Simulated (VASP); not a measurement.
# HgTe (I-4m2) in VASP: a series of runs

HgTe is run at these levels: PBEsol; tasks: single point.

All numbers are computed with VASP 6.6.1; they aren't measurements. Logs are shortened: lines on timing, memory, paths and dates and some standing lists are left out, and cuts for length are marked.

## Step 1: The cell of the first run

It takes space group I-4m2 (No. 119, tetragonal). The conventional cell has a = 4.720 Å, b = 4.720 Å, c = 6.837 Å, α = 90.00°, β = 90.00°, γ = 90.00°. Hg (site symmetry -4m2) has 4 Te at 2.91 Å within 3.8 Å. Within 3.8 Å of Te (site symmetry -4m2) lie 4 Hg at 2.91 Å.

## Step 2: Single point, PBEsol (strain +0.025 along x and y, +0.050 along z)

File INCAR:

```
PREC = Accurate
ENCUT = 520
EDIFF = 1E-7
ISMEAR = 0
SIGMA = 0.15
LREAL = F
LASPH = T
NELM = 100
ALGO = Fast
ISIF = 2
LWAVE = F
LCHARG = T
GGA = PS
LELF = T
LVHAR = T
NBANDS = 16
```

File KPOINTS:

```
Automatic mesh
0
Gamma
  16 16 16
```

File POSCAR:

```
HgTe
1.0
    0.0000000000      3.3372833822      3.4186805378
    3.3372833822      0.0000000000      3.4186805378
    3.3372833822      3.3372833822      0.0000000000
Hg Te
1 1
Direct
    0.0000000000      0.0000000000      0.0000000000
    0.7500000000      0.7500000000      0.7500000000
```

Potentials or basis: VASP PAW PBE potentials, release 64 (Hg, Te).

Command:

```console
$ cat potpaw_PBE.64/Hg/POTCAR potpaw_PBE.64/Te/POTCAR > POTCAR
$ mpirun -np 1 vasp_std > vasp.out
```

OUTCAR:

```text
PREC = Accurate
   ENCUT = 520
   EDIFF = 1E-7
   ISMEAR = 0
   LREAL = F
   LASPH = T
   NELM = 100
   ISIF = 2
   GGA = PS

 ion  position               nearest neighbor table
   1  0.000  0.000  0.000-   2 2.91   2 2.91   2 2.91   2 2.91
   2  0.750  0.750  0.750-   1 2.91   1 2.91   1 2.91   1 2.91

  LATTYP: Found a body centered tetragonal cell.
 ALAT       =     4.7196314206
 C/A-ratio  =     1.4487065761

  Lattice vectors:

 A1 = (  -3.3372833822,   0.0000000000,   3.4186805378)
 A2 = (   3.3372833822,   0.0000000000,   3.4186805378)
 A3 = (   0.0000000000,   3.3372833822,  -3.4186805378)

Analysis of symmetry for initial positions (statically):
=====================================================================
 Subroutine PRICEL returns:
 Original cell was already a primitive cell.

 Routine SETGRP: Setting up the symmetry group for a
 body centered tetragonal supercell.

 Subroutine GETGRP returns: Found  8 space group operations
 (whereof  8 operations were pure point group operations)
 out of a pool of 16 trial point group operations.

The static configuration has the point symmetry D_2d.

Analysis of symmetry for dynamics (positions and initial velocities):
=====================================================================
 Subroutine PRICEL returns:
 Original cell was already a primitive cell.

 Routine SETGRP: Setting up the symmetry group for a
 body centered tetragonal supercell.

 Subroutine GETGRP returns: Found  8 space group operations
 (whereof  8 operations were pure point group operations)
 out of a pool of 16 trial point group operations.

The dynamic configuration has the point symmetry D_2d.

 Subroutine INISYM returns: Found  8 space group operations
 (whereof  8 operations are pure point group operations),
 and found     1 'primitive' translations

----------------------------------------------------------------------------------------

                                     Primitive cell

  volume of cell :      76.1508

  direct lattice vectors                    reciprocal lattice vectors
     0.000000000  3.337283382  3.418680538    -0.149822458  0.149822458  0.146255257
     3.337283382  0.000000000  3.418680538     0.149822458 -0.149822458  0.146255257
     3.337283382  3.337283382  0.000000000     0.149822458  0.149822458 -0.146255257

  length of vectors
     4.777534614  4.777534614  4.719631421     0.257457061  0.257457061  0.257457061

  position of ions in fractional coordinates (direct lattice)
     0.000000000  0.000000000  0.000000000
     0.750000000  0.750000000  0.750000000

  ion indices of the primitive-cell ions
   primitive index   ion index
                 1           1
                 2           2

----------------------------------------------------------------------------------------

 KPOINTS: Automatic mesh

Automatic generation of k-mesh.
 Grid dimensions read from file:
 generate k-points for:   16   16   16

 Generating k-lattice:

  Cartesian coordinates                     Fractional coordinates (reciprocal lattice)
    -0.009363904  0.009363904  0.009140954     0.062500000  0.000000000  0.000000000
     0.009363904 -0.009363904  0.009140954     0.000000000  0.062500000  0.000000000
     0.009363904  0.009363904 -0.009140954     0.000000000  0.000000000  0.062500000

  Length of vectors
     0.016091066  0.016091066  0.016091066

  Shift w.r.t. Gamma in fractional coordinates (k-lattice)
     0.000000000  0.000000000  0.000000000

 Subroutine IBZKPT returns following result:
 ===========================================

 Found    349 irreducible k-points:

 Following reciprocal coordinates:
            Coordinates               Weight
  0.000000  0.000000  0.000000      1.000000
  0.062500  0.000000  0.000000      8.000000
  0.125000  0.000000  0.000000      8.000000
  0.187500  0.000000  0.000000      8.000000
  0.250000  0.000000  0.000000      8.000000
  0.312500  0.000000  0.000000      8.000000
[... 16 lines left out ...]
 -0.125000  0.062500  0.000000      8.000000
 -0.062500  0.062500  0.000000      4.000000
 [... further k-points ...]
   k-points           NKPTS =    349   k-points in BZ     NKDIM =    349   number of bands    NBANDS=     16
   number of dos      NEDOS =    301   number of ions     NIONS =      2
   total plane-waves  NPLWV =  46656
   dimension x,y,z NGX =    36 NGY =   36 NGZ =   36
   dimension x,y,z NGXF=    72 NGYF=   72 NGZF=   72
   ions per type =               1   1
   NGX,Y,Z   is equivalent  to a cutoff of  12.53, 12.53, 12.68 a.u.
   NGXF,Y,Z  is equivalent  to a cutoff of  25.05, 25.05, 25.36 a.u.
 SYSTEM =  unknown system
   PREC   = accura    normal or accurate (medium, high low for compatibility)
   ISTART =      0    job   : 0-new  1-cont  2-samecut
   ICHARG =      2    charge: 1-file 2-atom 10-const
   ISPIN  =      1    spin polarized calculation?
   LNONCOLLINEAR =      F non collinear calculations
   LSORBIT =      F    spin-orbit coupling
   LASPH  =      T    aspherical Exc in radial PAW
   ENCUT  =  520.0 eV  38.22 Ry    6.18 a.u.   8.88  8.88  8.78*2*pi/ulx,y,z
   NELM   =    100;   NELMIN=  2; NELMDL= -5     # of ELM steps
   EDIFF  = 0.1E-06   stopping-criterion for ELM
   LREAL  =      F    real-space projection
   EDIFFG = 0.1E-05   stopping-criterion for IOM
   NSW    =      0    number of steps for IOM
   IBRION =     -1    ionic relax: 0-MD 1-quasi-New 2-CG
   NFREE  =      0    steps in history (QN), initial steepest desc. (CG)
   ISIF   =      2    stress and relaxation
   ISYM   =      2    0-nonsym 1-usesym 2-fastsym
   POTIM  = 0.5000    time-step for ionic-motion
   TEBEG  =    0.0;   TEEND  =   0.0 temperature during run
   PSTRESS=    0.0 pullay stress
   NELECT =      18.0000    total number of electrons
   NUPDOWN=      -1.0000    fix difference up-down
   EMIN   =  10.00;   EMAX   =-10.00  energy-range for DOS
   EFERMI =   0.00;   METHOD = LEGACY
   ISMEAR =     0;   SIGMA  =   0.15  broadening in eV -4-tet -1-fermi 0-gaus
   EFERMI_NEDOS =   21; number of points for ismear=-14 and -15
   IALGO  =     68    algorithm
   IMIX   =      4    mixing-type and parameters
     AMIX     =   0.40;   BMIX     =  1.00
     AMIX_MAG =   1.60;   BMIX_MAG =  1.00
  volume/ion in A,a.u.               =      38.08       256.95
  Fermi-wavevector in a.u.,A,eV,Ry     =   1.012218  1.912815 13.940332  1.024586
  Thomas-Fermi vector in A             =   2.145314
   LORBIT       =      0    0 simple, 1 ext, 2 COOP (PROOUT), +10 PAW based schemes
   GGA     = PS    functional components
   LHFCALC =     F    Hartree Fock is set to
   AEXX    =    0.0000 exact exchange contribution
   IVDW    =     0    specifies the selected vdW correction
   LEPSILON=     F    determine dielectric tensor
   LRPA    =     F    only Hartree local field effects (RPA)
 non-spin polarized calculation
 RMM-DIIS sequential band-by-band and
 Gauss-broadening in eV      SIGMA  =   0.15
  energy-cutoff  :      520.00
  volume of cell :       76.15
 maximum number of plane-waves:      2077
   NGX = 17   NGY = 17   NGZ = 17

 number of electron      17.9999999 magnetization

 Free energy of the ion-electron system (eV)
  ---------------------------------------------------
  ext. energy  EPLUGINS =         0.00000000
  ---------------------------------------------------
  free energy    TOTEN  =        -4.30068561 eV

  energy without entropy =       -4.30021420  energy(sigma->0) =       -4.30044991

 E-fermi :   1.8905     XC(G=0):  -8.3962

 val. band max:        1.7922987111   @ k =   0.0000   0.0000   0.0000
 cond. band min:       1.9668566267   @ k =   0.0625   0.0000   0.0000
 fundamental gap:      0.1745579156
 Fermi energy:         1.8905224646

 k-point     1 :       0.0000    0.0000    0.0000
  band No.  band energies     occupation
      1      -9.4706      2.00000
      2      -4.9467      2.00000
      3      -4.9419      2.00000
      4      -4.9419      2.00000
      5      -4.5487      2.00000
      6      -4.5371      2.00000
[... 8 lines left out ...]
     15      10.9637      0.00000
     16      11.3381      0.00000

 k-point     2 :       0.0625    0.0000    0.0000
  band No.  band energies     occupation
      1      -9.4552      2.00000
      2      -4.9421      2.00000
      3      -4.9376      2.00000
      4      -4.9355      2.00000
      5      -4.5490      2.00000
      6      -4.5376      2.00000
[... 8 lines left out ...]
     15      10.6547      0.00000
     16      10.9204      0.00000

 k-point     3 :       0.1250    0.0000    0.0000
  band No.  band energies     occupation
      1      -9.4108      2.00000
      2      -4.9298      2.00000
      3      -4.9254      2.00000
      4      -4.9136      2.00000
      5      -4.5493      2.00000
      6      -4.5390      2.00000
[... 8 lines left out ...]
     15      10.3185      0.00000
     16      10.5289      0.00000

 k-point     4 :       0.1875    0.0000    0.0000
  band No.  band energies     occupation
      1      -9.3428      2.00000
      2      -4.9125      2.00000
      3      -4.9078      2.00000
      4      -4.8703      2.00000
      5      -4.5487      2.00000
      6      -4.5402      2.00000
[... 8 lines left out ...]
     15      10.1515      0.00000
     16      10.2870      0.00000

 k-point     5 :       0.2500    0.0000    0.0000
  band No.  band energies     occupation
      1      -9.2604      2.00000
      2      -4.8937      2.00000
      3      -4.8881      2.00000
      4      -4.7977      2.00000
      5      -4.5460      2.00000
      6      -4.5399      2.00000
[... 8 lines left out ...]
     15      10.1752      0.00000
     16      10.2424      0.00000

 k-point     6 :       0.3125    0.0000    0.0000
  band No.  band energies     occupation
      1      -9.1754      2.00000
      2      -4.8767      2.00000
      3      -4.8700      2.00000
      4      -4.6889      2.00000
      5      -4.5405      2.00000
      6      -4.5375      2.00000
[... 8 lines left out ...]
     15      10.4074      0.00000
     16      10.4175      0.00000

 k-point     7 :       0.3750    0.0000    0.0000
  band No.  band energies     occupation
      1      -9.1011      2.00000
      2      -4.8640      2.00000
      3      -4.8560      2.00000
      4      -4.5513      2.00000
      5      -4.5336      2.00000
      6      -4.5272      2.00000
[... 8 lines left out ...]
     15      10.7877      0.00000
     16      10.8326      0.00000

 k-point     8 :       0.4375   -0.0000    0.0000
  band No.  band energies     occupation
      1      -9.0504      2.00000
      2      -4.8565      2.00000
      3      -4.8476      2.00000
      4      -4.5300      2.00000
      5      -4.5298      2.00000
      6      -4.3907      2.00000
[... 8 lines left out ...]
     15      11.2581      0.00000
     16      11.3489      0.00000

 k-point     9 :       0.5000    0.0000    0.0000
  band No.  band energies     occupation
      1      -9.0324      2.00000
      2      -4.8540      2.00000
      3      -4.8448      2.00000
      4      -4.5282      2.00000
      5      -4.5274      2.00000
      6      -4.3155      2.00000
[... 8 lines left out ...]
     15      11.5385      0.00000
     16      11.6454      0.00000
[... 172 lines left out ...]
 k-point    19 :      -0.3750    0.0625    0.0000
  band No.  band energies     occupation
      1      -9.0725      2.00000
      2      -4.8553      2.00000
      3      -4.8502      2.00000
      4      -4.5487      2.00000
      5      -4.5377      2.00000
      6      -4.4646      2.00000
[... 8 lines left out ...]
     15      10.6253      0.00000
     16      11.4347      0.00000

 k-point    20 :      -0.3125    0.0625    0.0000
  band No.  band energies     occupation
      1      -9.1388      2.00000
      2      -4.8648      2.00000
      3      -4.8642      2.00000
      4      -4.6470      2.00000
      5      -4.5433      2.00000
      6      -4.5220      2.00000
[... 8 lines left out ...]
     15      10.1970      0.00000
     16      10.9818      0.00000

 k-point    21 :      -0.2500    0.0625    0.0000
  band No.  band energies     occupation
      1      -9.2204      2.00000
      2      -4.8824      2.00000
      3      -4.8796      2.00000
      4      -4.7621      2.00000
      5      -4.5466      2.00000
      6      -4.5337      2.00000
[... 8 lines left out ...]
     15       9.9575      0.00000
     16      10.6227      0.00000

 k-point    22 :      -0.1875    0.0625    0.0000
  band No.  band energies     occupation
      1      -9.3040      2.00000
      2      -4.9022      2.00000
      3      -4.8983      2.00000
      4      -4.8442      2.00000
      5      -4.5467      2.00000
      6      -4.5401      2.00000
[... 8 lines left out ...]
     15       9.9354      0.00000
     16      10.4165      0.00000

 k-point    23 :      -0.1250    0.0625    0.0000
  band No.  band energies     occupation
      1      -9.3771      2.00000
      2      -4.9202      2.00000
      3      -4.9177      2.00000
      4      -4.8954      2.00000
      5      -4.5443      2.00000
      6      -4.5440      2.00000
[... 8 lines left out ...]
     15      10.1153      0.00000
     16      10.4207      0.00000

 k-point    24 :      -0.0625    0.0625    0.0000
  band No.  band energies     occupation
      1      -9.4297      2.00000
      2      -4.9335      2.00000
      3      -4.9328      2.00000
      4      -4.9236      2.00000
      5      -4.5465      2.00000
      6      -4.5408      2.00000
[... 8 lines left out ...]
     15      10.4593      0.00000
     16      10.6610      0.00000

 [... further k-points ...]

------------------------ aborting loop because EDIFF is reached ----------------------------------------

  FORCE on cell =-STRESS in cart. coord.  units (eV):
  Direction    XX          YY          ZZ          XY          YZ          ZX
  --------------------------------------------------------------------------------------
  -------------------------------------------------------------------------------------
  Total       -1.4317172     -1.4317172     -1.6425198      0.0000000      0.0000000      0.0000000
  in kB      -30.1226472    -30.1226472    -34.5578338      0.0000000      0.0000000      0.0000000
  external PRESSURE =     -31.6010427 kB  Pullay stress =       0.0000000 kB

 VOLUME and BASIS-vectors are now :
 -----------------------------------------------------------------------------
  energy-cutoff  :      520.00
  volume of cell :       76.15
      direct lattice vectors                 reciprocal lattice vectors
     0.000000000  3.337283382  3.418680538    -0.149822458  0.149822458  0.146255257
     3.337283382  0.000000000  3.418680538     0.149822458 -0.149822458  0.146255257
     3.337283382  3.337283382  0.000000000     0.149822458  0.149822458 -0.146255257

 POSITION                                       TOTAL-FORCE (eV/Angst)
 -----------------------------------------------------------------------------------
      0.00000      0.00000      0.00000         0.000000      0.000000      0.000000
      5.00593      5.00593      5.12802        -0.000000     -0.000000     -0.000000
 -----------------------------------------------------------------------------------
    total drift:                                0.000000      0.000000      0.000000

  FREE ENERGIE OF THE ION-ELECTRON SYSTEM (eV)
  ---------------------------------------------------
  free  energy   TOTEN  =        -4.3006856075 eV

  energy  without entropy=       -4.3002142035  energy(sigma->0) =       -4.30044991
```

Wall time 11 min (1 thread of Oxide Virtual Turin-like, shared host); peak memory 0.53 GiB.

Results:

```
Free energy            : -4.3007 eV
Pressure               : -3.2 GPa
Band gap on the k mesh : zero (filled and empty bands touch)
```

Stress tensor (GPa, compression positive):
```
-3.01  0.00  0.00
 0.00 -3.01  0.00
 0.00  0.00 -3.46
```

Caveat: the cell differs from its parent crystal (strain +0.025 along x and y, +0.050 along z); the cell stands under tension; semilocal functionals underestimate gaps, and a narrow one can read as zero; the PAW data sets were made with another functional, which shifts forces and pressure a little; spin-orbit coupling is left out, which moves the levels of the heavy elements.

## Step 3: Single point, PBEsol (strain +0.050 along x and y, +0.025 along z)

File INCAR:

```
SYSTEM = HgTe
PREC = Accurate ; ENCUT = 520
EDIFF = 1E-6 ; ISMEAR = 0
SIGMA = 0.15 ; LREAL = .FALSE.
LASPH = .TRUE. ; NELM = 100
ALGO = Fast ; ISIF = 2
LWAVE = .FALSE. ; LCHARG = .FALSE.
GGA = PS ; NBANDS = 16
```

File KPOINTS:

```
regular mesh
0
G
  16 16 16
  0 0 0
```

File POSCAR:

```
HgTe
1.0
    0.0000000000      3.4186805378      3.3372833822
    3.4186805378      0.0000000000      3.3372833822
    3.4186805378      3.4186805378      0.0000000000
Hg Te
1 1
Direct
    0.0000000000      0.0000000000      0.0000000000
    0.7500000000      0.7500000000      0.7500000000
```

Potentials or basis: VASP PAW PBE potentials, release 64 (Hg, Te).

Command:

```console
$ cat potpaw_PBE.64/Hg/POTCAR potpaw_PBE.64/Te/POTCAR > POTCAR
$ mpirun -np 1 vasp_std > vasp.out
```

Run time: 11 min. Hardware: 1 thread of Oxide Virtual Turin-like, shared host; peak memory 0.54 GiB.

Results (log left out):

```
Free energy            : -4.2611 eV
Pressure               : -3.7 GPa
Band gap on the k mesh : 0.06 eV (least direct gap 0.07 eV)
```

Stress tensor (GPa, compression positive):
```
-3.85  0.00  0.00
 0.00 -3.85  0.00
 0.00  0.00 -3.43
```

Levels at points of the mesh, in eV from the valence-band top:
| k point | band 7 | band 8 | band 9 | band 10 | band 11 | band 12 |
| --- | --- | --- | --- | --- | --- | --- |
| (0.00, 0.00, 0.00) | -1.10 | -0.01 | -0.01 | 0.06 | 4.42 | 4.43 |
| (0.50, 0.00, 0.00) | -4.64 | -0.77 | -0.68 | 0.65 | 5.06 | 5.17 |
| (0.50, 0.50, 0.00) | -4.64 | -1.77 | -1.77 | 1.76 | 2.71 | 7.73 |
| (0.50, 0.00, 0.50) | -4.74 | -1.71 | -1.67 | 1.91 | 2.78 | 7.59 |

Caveat: the cell differs from its parent crystal (strain +0.050 along x and y, +0.025 along z); the cell stands under tension; the smearing spreads over this small gap; the PAW data sets were made with another functional, which shifts forces and pressure a little; spin-orbit coupling is left out, which moves the levels of the heavy elements. A k mesh can miss the band edges.

The gap in the log of VASP goes by the Fermi energy; the results here count the filled bands.